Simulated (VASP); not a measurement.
# NaB (Fm-3m) in VASP: a series of runs

The runs below take NaB through single point, with LDA.

Program: VASP 6.6.1. These are calculated values, not measurements. Logs are shortened: lines on timing, memory, paths and dates and some standing lists are left out, and cuts for length are marked.

### 1 The cell of the first run

The structure is cubic, space group Fm-3m (No. 225). The conventional cell has a = 5.230 Å, b = 5.230 Å, c = 5.230 Å, α = 90.00°, β = 90.00°, γ = 90.00°. Na (site symmetry m-3m) has 6 B at 2.62 Å within 3.4 Å. Within 3.4 Å of B (site symmetry m-3m) lie 6 Na at 2.62 Å.

### 2 Single point, LDA

INCAR reads:

```
SYSTEM = NaB
  PREC = Accurate
  ENCUT = 500
  EDIFF = 1E-6
  ISMEAR = 1
  SIGMA = 0.1
  LREAL = .False.
  LASPH = .True.
  NELM = 120
  ALGO = Normal
  ISIF = 2
  LWAVE = .False.
  LCHARG = .False.
  GGA = CA
  NBANDS = 12
  GGA_COMPAT = .False.
```

KPOINTS reads:

```
Automatic mesh
0
Gamma
  7 7 7
  0 0 0
```

POSCAR reads:

```
NaB
1.0
    0.0000000000      2.6150212657      2.6150212657
    2.6150212657      0.0000000000      2.6150212657
    2.6150212657      2.6150212657      0.0000000000
Na B
1 1
Direct
    0.0000000000      0.0000000000      0.0000000000
    0.5000000000      0.5000000000      0.5000000000
```

Potentials or basis: VASP PAW LDA potentials, release 64 (Na_pv, B).

On the command line:

```sh
$ cat potpaw_LDA.64/Na_pv/POTCAR potpaw_LDA.64/B/POTCAR > POTCAR
$ mpirun -np 1 vasp_std > vasp.out
```

OUTCAR:

```text
SYSTEM = NaB
   PREC = Accurate
   ENCUT = 500
   EDIFF = 1E-6
   ISMEAR = 1
   LREAL = .False.
   LASPH = .True.
   NELM = 120
   ISIF = 2
   GGA = CA

 ion  position               nearest neighbor table
   1  0.000  0.000  0.000-
   2  0.500  0.500  0.500-

  LATTYP: Found a face centered cubic cell.
 ALAT       =     5.2300425314

  Lattice vectors:

 A1 = (   0.0000000000,   2.6150212657,   2.6150212657)
 A2 = (   2.6150212657,   0.0000000000,   2.6150212657)
 A3 = (   2.6150212657,   2.6150212657,   0.0000000000)

Analysis of symmetry for initial positions (statically):
=====================================================================
 Subroutine PRICEL returns:
 Original cell was already a primitive cell.

 Routine SETGRP: Setting up the symmetry group for a
 face centered cubic supercell.

 Subroutine GETGRP returns: Found 48 space group operations
 (whereof 48 operations were pure point group operations)
 out of a pool of 48 trial point group operations.

The static configuration has the point symmetry O_h .

Analysis of symmetry for dynamics (positions and initial velocities):
=====================================================================
 Subroutine PRICEL returns:
 Original cell was already a primitive cell.

 Routine SETGRP: Setting up the symmetry group for a
 face centered cubic supercell.

 Subroutine GETGRP returns: Found 48 space group operations
 (whereof 48 operations were pure point group operations)
 out of a pool of 48 trial point group operations.

The dynamic configuration has the point symmetry O_h .

 Subroutine INISYM returns: Found 48 space group operations
 (whereof 48 operations are pure point group operations),
 and found     1 'primitive' translations

----------------------------------------------------------------------------------------

                                     Primitive cell

  volume of cell :      35.7648

  direct lattice vectors                    reciprocal lattice vectors
     0.000000000  2.615021266  2.615021266    -0.191203034  0.191203034  0.191203034
     2.615021266  0.000000000  2.615021266     0.191203034 -0.191203034  0.191203034
     2.615021266  2.615021266  0.000000000     0.191203034  0.191203034 -0.191203034

  length of vectors
     3.698198540  3.698198540  3.698198540     0.331173369  0.331173369  0.331173369

  position of ions in fractional coordinates (direct lattice)
     0.000000000  0.000000000  0.000000000
     0.500000000  0.500000000  0.500000000

  ion indices of the primitive-cell ions
   primitive index   ion index
                 1           1
                 2           2

----------------------------------------------------------------------------------------

 KPOINTS: Automatic mesh

Automatic generation of k-mesh.
 Grid dimensions read from file:
 generate k-points for:    7    7    7

 Generating k-lattice:

  Cartesian coordinates                     Fractional coordinates (reciprocal lattice)
    -0.027314719  0.027314719  0.027314719     0.142857143  0.000000000  0.000000000
     0.027314719 -0.027314719  0.027314719     0.000000000  0.142857143  0.000000000
     0.027314719  0.027314719 -0.027314719     0.000000000  0.000000000  0.142857143

  Length of vectors
     0.047310481  0.047310481  0.047310481

  Shift w.r.t. Gamma in fractional coordinates (k-lattice)
     0.000000000  0.000000000  0.000000000

 Subroutine IBZKPT returns following result:
 ===========================================

 Found     20 irreducible k-points:

 Following reciprocal coordinates:
            Coordinates               Weight
  0.000000  0.000000  0.000000      1.000000
  0.142857  0.000000  0.000000      8.000000
  0.285714  0.000000  0.000000      8.000000
  0.428571  0.000000  0.000000      8.000000
  0.142857  0.142857  0.000000      6.000000
  0.285714  0.142857  0.000000     24.000000
[... 12 lines left out ...]
 -0.428571  0.428571  0.142857     24.000000
 -0.285714  0.428571  0.142857     24.000000
   k-points           NKPTS =     20   k-points in BZ     NKDIM =     20   number of bands    NBANDS=     12
   number of dos      NEDOS =    301   number of ions     NIONS =      2
   total plane-waves  NPLWV =  21952
   dimension x,y,z NGX =    28 NGY =   28 NGZ =   28
   dimension x,y,z NGXF=    56 NGYF=   56 NGZF=   56
   ions per type =               1   1
   NGX,Y,Z   is equivalent  to a cutoff of  12.59, 12.59, 12.59 a.u.
   NGXF,Y,Z  is equivalent  to a cutoff of  25.17, 25.17, 25.17 a.u.
 SYSTEM =  NaB
   PREC   = accura    normal or accurate (medium, high low for compatibility)
   ISTART =      0    job   : 0-new  1-cont  2-samecut
   ICHARG =      2    charge: 1-file 2-atom 10-const
   ISPIN  =      1    spin polarized calculation?
   LNONCOLLINEAR =      F non collinear calculations
   LSORBIT =      F    spin-orbit coupling
   LASPH  =      T    aspherical Exc in radial PAW
   ENCUT  =  500.0 eV  36.75 Ry    6.06 a.u.   6.74  6.74  6.74*2*pi/ulx,y,z
   NELM   =    120;   NELMIN=  2; NELMDL= -5     # of ELM steps
   EDIFF  = 0.1E-05   stopping-criterion for ELM
   LREAL  =      F    real-space projection
   EDIFFG = 0.1E-04   stopping-criterion for IOM
   NSW    =      0    number of steps for IOM
   IBRION =     -1    ionic relax: 0-MD 1-quasi-New 2-CG
   NFREE  =      0    steps in history (QN), initial steepest desc. (CG)
   ISIF   =      2    stress and relaxation
   ISYM   =      2    0-nonsym 1-usesym 2-fastsym
   POTIM  = 0.5000    time-step for ionic-motion
   TEBEG  =    0.0;   TEEND  =   0.0 temperature during run
   PSTRESS=    0.0 pullay stress
   NELECT =      10.0000    total number of electrons
   NUPDOWN=      -1.0000    fix difference up-down
   EMIN   =  10.00;   EMAX   =-10.00  energy-range for DOS
   EFERMI =   0.00;   METHOD = LEGACY
   ISMEAR =     1;   SIGMA  =   0.10  broadening in eV -4-tet -1-fermi 0-gaus
   EFERMI_NEDOS =   21; number of points for ismear=-14 and -15
   IALGO  =     38    algorithm
   IMIX   =      4    mixing-type and parameters
     AMIX     =   0.40;   BMIX     =  1.00
     AMIX_MAG =   1.60;   BMIX_MAG =  1.00
  volume/ion in A,a.u.               =      17.88       120.68
  Fermi-wavevector in a.u.,A,eV,Ry     =   1.070507  2.022965 15.592083  1.145986
  Thomas-Fermi vector in A             =   2.206219
   LORBIT       =      0    0 simple, 1 ext, 2 COOP (PROOUT), +10 PAW based schemes
   GGA     = CA    functional components
   LHFCALC =     F    Hartree Fock is set to
   AEXX    =    0.0000 exact exchange contribution
   IVDW    =     0    specifies the selected vdW correction
   LEPSILON=     F    determine dielectric tensor
   LRPA    =     F    only Hartree local field effects (RPA)
 non-spin polarized calculation
 Methfessel and Paxton  Order N= 1 SIGMA  =   0.10
  energy-cutoff  :      500.00
  volume of cell :       35.76
 maximum number of plane-waves:       914
   NGX = 13   NGY = 13   NGZ = 13

 number of electron      10.0000008 magnetization

 Free energy of the ion-electron system (eV)
  ---------------------------------------------------
  ext. energy  EPLUGINS =         0.00000000
  ---------------------------------------------------
  free energy    TOTEN  =        -5.02311298 eV

  energy without entropy =       -5.02298683  energy(sigma->0) =       -5.02307093

 E-fermi :   0.9133     XC(G=0):  -8.9103

 val. band max:        0.8663257957   @ k =  -0.4286   0.2857   0.0000
 cond. band min:       1.0968169541   @ k =   0.2857   0.2857   0.0000
 fundamental gap:      0.2304911584
 Fermi energy:         0.9133196211

 k-point     1 :       0.0000    0.0000    0.0000
  band No.  band energies     occupation
      1     -21.9974      2.00000
      2     -21.9974      2.00000
      3     -21.9974      2.00000
      4      -6.3717      2.00000
      5       3.4973      0.00000
      6       3.4973      0.00000
      7       3.4973      0.00000
      8       9.2004      0.00000
      9      11.4198      0.00000
     10      11.4198      0.00000
     11      11.4198      0.00000
     12      13.8847      0.00000

 k-point     2 :       0.1429    0.0000    0.0000
  band No.  band energies     occupation
      1     -22.0084      2.00000
      2     -21.9985      2.00000
      3     -21.9985      2.00000
      4      -6.1022      2.00000
      5       2.5992     -0.00000
      6       3.3481      0.00000
      7       3.3481      0.00000
      8       9.4924      0.00000
      9      10.6130      0.00000
     10      11.7958      0.00000
     11      11.7958      0.00000
     12      14.4728      0.00000

 k-point     3 :       0.2857    0.0000    0.0000
  band No.  band energies     occupation
      1     -22.0329      2.00000
      2     -22.0009      2.00000
      3     -22.0009      2.00000
      4      -5.3484      2.00000
      5       0.7622      2.05431
      6       3.0482      0.00000
      7       3.0482      0.00000
      8       8.8611      0.00000
      9      11.5367      0.00000
     10      11.9977      0.00000
     11      11.9977      0.00000
     12      14.8420      0.00000
[... 226 lines left out ...]
 k-point    19 :      -0.4286    0.4286    0.1429
  band No.  band energies     occupation
      1     -22.0418      2.00000
      2     -22.0219      2.00000
      3     -22.0156      2.00000
      4      -3.7507      2.00000
      5      -0.1613      2.00000
      6       1.2779     -0.00000
      7       1.7774     -0.00000
      8       8.5460      0.00000
      9       9.2555      0.00000
     10      11.9276      0.00000
     11      14.1308      0.00000
     12      15.8625      0.00000

 k-point    20 :      -0.2857    0.4286    0.1429
  band No.  band energies     occupation
      1     -22.0348      2.00000
      2     -22.0322      2.00000
      3     -22.0144      2.00000
      4      -3.5751      2.00000
      5       0.1739      2.00000
      6       0.3424      2.00000
      7       1.8109     -0.00000
      8       9.2829      0.00000
      9      10.4027      0.00000
     10      11.0789      0.00000
     11      13.2913      0.00000
     12      16.2478      0.00000

------------------------ aborting loop because EDIFF is reached ----------------------------------------

  FORCE on cell =-STRESS in cart. coord.  units (eV):
  Direction    XX          YY          ZZ          XY          YZ          ZX
  --------------------------------------------------------------------------------------
  -------------------------------------------------------------------------------------
  Total       -0.1152953     -0.1152953     -0.1152953     -0.0000000      0.0000000     -0.0000000
  in kB       -5.1649555     -5.1649555     -5.1649555     -0.0000000      0.0000000     -0.0000000
  external PRESSURE =      -5.1649555 kB  Pullay stress =       0.0000000 kB

 VOLUME and BASIS-vectors are now :
 -----------------------------------------------------------------------------
  energy-cutoff  :      500.00
  volume of cell :       35.76
      direct lattice vectors                 reciprocal lattice vectors
     0.000000000  2.615021266  2.615021266    -0.191203034  0.191203034  0.191203034
     2.615021266  0.000000000  2.615021266     0.191203034 -0.191203034  0.191203034
     2.615021266  2.615021266  0.000000000     0.191203034  0.191203034 -0.191203034

 POSITION                                       TOTAL-FORCE (eV/Angst)
 -----------------------------------------------------------------------------------
      0.00000      0.00000      0.00000        -0.000000      0.000000     -0.000000
      2.61502      2.61502      2.61502         0.000000     -0.000000      0.000000
 -----------------------------------------------------------------------------------
    total drift:                               -0.000000      0.000000      0.000000

  FREE ENERGIE OF THE ION-ELECTRON SYSTEM (eV)
  ---------------------------------------------------
  free  energy   TOTEN  =        -5.0231129777 eV

  energy  without entropy=       -5.0229868316  energy(sigma->0) =       -5.02307093
```

It took 7.9 s on 1 thread of Intel Xeon 8481C, shared host; peak memory 0.13 GiB.

Results:

```yaml
Free_energy: -5.0231 eV
Pressure: -0.5 GPa
Band_gap_on_the_k_mesh: zero (bands 5 and 6 overlap by 3.15 eV)
```

### 3 Single point, LDA

This run uses another cell than the first one, of 18.85 Å³/atom.

INCAR is that of step 2.

KPOINTS is that of step 2.

POSCAR reads:

```
NaB
1.0
    0.0000000000      2.6613144126      2.6613144126
    2.6613144126      0.0000000000      2.6613144126
    2.6613144126      2.6613144126      0.0000000000
Na B
1 1
Direct
    0.0000000000      0.0000000000      0.0000000000
    0.5000000000      0.5000000000      0.5000000000
```

Potentials or basis: VASP PAW LDA potentials, release 64 (Na_pv, B).

On the command line:

```sh
$ cat potpaw_LDA.64/Na_pv/POTCAR potpaw_LDA.64/B/POTCAR > POTCAR
$ mpirun -np 1 vasp_std > vasp.out
```

Run time: 8.8 s. Hardware: 1 thread of Intel Xeon 8481C, shared host; peak memory 0.13 GiB.

It converged, with:

```
Free energy            : -5.0078 eV
Pressure               : -2.0 GPa
Band gap on the k mesh : zero (bands 5 and 6 overlap by 2.99 eV)
```

Levels at points of the mesh, in eV from the Fermi level:
```csv
k point,band 3,band 4,band 5,band 6,band 7,band 8
"(0.00, 0.00, 0.00)",-22.99,-7.13,2.44,2.44,2.44,7.71
```

### 4 Single point, LDA

This run uses another cell than the first one, of 19.33 Å³/atom.

INCAR reads:

```
  PREC = Accurate
  ENCUT = 500
  EDIFF = 1E-6
  ISMEAR = 1
  SIGMA = 0.1
  LREAL = False
  LASPH = True
  NELM = 120
  ALGO = Normal
  ISIF = 2
  LWAVE = False
  LCHARG = False
  GGA = CA
  NBANDS = 12
  GGA_COMPAT = False
```

KPOINTS reads:

```
regular mesh
0
Gamma
  7 7 7
```

POSCAR reads:

```
NaB
1.0
    0.0000000000      2.6838690000      2.6838690000
    2.6838690000      0.0000000000      2.6838690000
    2.6838690000      2.6838690000      0.0000000000
Na B
1 1
Direct
    0.0000000000      0.0000000000      0.0000000000
    0.5000000000      0.5000000000      0.5000000000
```

On the command line:

```sh
$ cat potpaw_LDA.64/Na_pv/POTCAR potpaw_LDA.64/B/POTCAR > POTCAR
$ mpirun -np 1 vasp_std > vasp.out
```

It took 7.8 s on 1 thread of Intel Xeon 8481C, shared host; peak memory 0.13 GiB.

The run converged. Its results:

```
Free energy            : -4.9940 eV
Pressure               : -2.6 GPa
Band gap on the k mesh : zero (bands 5 and 6 overlap by 2.92 eV)
```

Levels at points of the mesh, in eV from the Fermi level:
| k point | band 1 | band 2 | band 3 | band 4 | band 5 | band 6 | band 7 | band 8 | band 9 | band 10 |
| --- | --- | --- | --- | --- | --- | --- | --- | --- | --- | --- |
| (0.00, 0.00, 0.00) | -23.02 | -23.02 | -23.02 | -7.06 | 2.38 | 2.38 | 2.38 | 7.44 | 10.17 | 10.17 |

### 5 Summary

| cell | gap on the mesh (eV) | pressure (GPa) |
| --- | --- | --- |
| a = 3.698 Å, angles 60.0°, 2 atoms | none | -0.5 |
| a = 3.764 Å, angles 60.0°, 2 atoms | none | -2.0 |
| a = 3.796 Å, angles 60.0°, 2 atoms | none | -2.6 |

Alike in all rows: task single point; level LDA; potentials or basis VASP PAW LDA potentials, release 64 (Na_pv, B); no spin polarisation; k mesh 7 × 7 × 7; cutoff (eV) 500; smearing methfessel-paxton 0.1 eV.

Absolute energies hang on the potentials; compare differences alone.

The gap in the log of VASP goes by the Fermi energy; the results here count the filled bands.